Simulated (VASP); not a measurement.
Here is a VASP 6.6.1 calculation.

Contents of INCAR:

```
ALGO = Normal ; EDIFF = 1E-6
ENCUT = 500 ; GGA = PS
GGA_COMPAT = False ; ISIF = 2
ISMEAR = -1 ; LASPH = True
LCHARG = False ; LMAXMIX = 6
LREAL = False ; LWAVE = False
NBANDS = 103 ; NELM = 200
PREC = Accurate ; SIGMA = 0.1
```

KPOINTS

```
k-points
0
Gamma
  3 3 3
```

File POSCAR:

```
La8Bi5Sb3
1.0
    0.0000000000      6.5650000000      6.5650000000
    6.5650000000      0.0000000000      6.5650000000
    6.5650000000      6.5650000000      0.0000000000
La Sb Bi
8 3 5
Direct
    0.0000000000      0.0000000000      0.0000000000
    0.0000000000      0.0000000000      0.5000000000
    0.0000000000      0.5000000000      0.0000000000
    0.0000000000      0.5000000000      0.5000000000
    0.5000000000      0.0000000000      0.0000000000
    0.5000000000      0.0000000000      0.5000000000
    0.5000000000      0.5000000000      0.0000000000
    0.5000000000      0.5000000000      0.5000000000
    0.2500000000      0.2500000000      0.2500000000
    0.2500000000      0.7500000000      0.2500000000
    0.7500000000      0.7500000000      0.7500000000
    0.2500000000      0.2500000000      0.7500000000
    0.2500000000      0.7500000000      0.7500000000
    0.7500000000      0.2500000000      0.2500000000
    0.7500000000      0.2500000000      0.7500000000
    0.7500000000      0.7500000000      0.2500000000
```

Potentials or basis: VASP PAW PBE potentials, release 64 (La, Sb, Bi_d).

Command:

```console
$ cat potpaw_PBE.64/La/POTCAR potpaw_PBE.64/Sb/POTCAR potpaw_PBE.64/Bi_d/POTCAR > POTCAR
$ mpirun -np 1 vasp_std > vasp.out
```

Q: What does it give for the band gap on the k mesh?

A: 0.17 eV.

Q: Estimate the pressure.

A: -1.2 GPa.

Forces on the atoms (eV/Å):
```
La   0.000  0.191  0.000
La  -0.192  0.000  0.000
La   0.000  0.000  0.000
La   0.000  0.000  0.192
La   0.000  0.000 -0.192
La   0.000  0.000  0.000
La   0.192  0.000  0.000
La   0.000 -0.191  0.000
Sb   0.000  0.000  0.000
Sb   0.000  0.000  0.000
Sb   0.000  0.000  0.000
Bi   0.000  0.000  0.000
Bi   0.000  0.000  0.000
Bi   0.000  0.000  0.000
Bi   0.000  0.000  0.000
Bi   0.000  0.000  0.000
```

Caveat: the PAW data sets were made with another functional, which shifts forces and pressure a little; spin-orbit coupling is left out, which moves the levels of the heavy elements. A k mesh can miss the band edges.

The PBEsol single point behind this (16 atoms in its input) needed 43 min on one MPI rank of Intel Xeon 8259CL. The host was shared, so the time is rough.
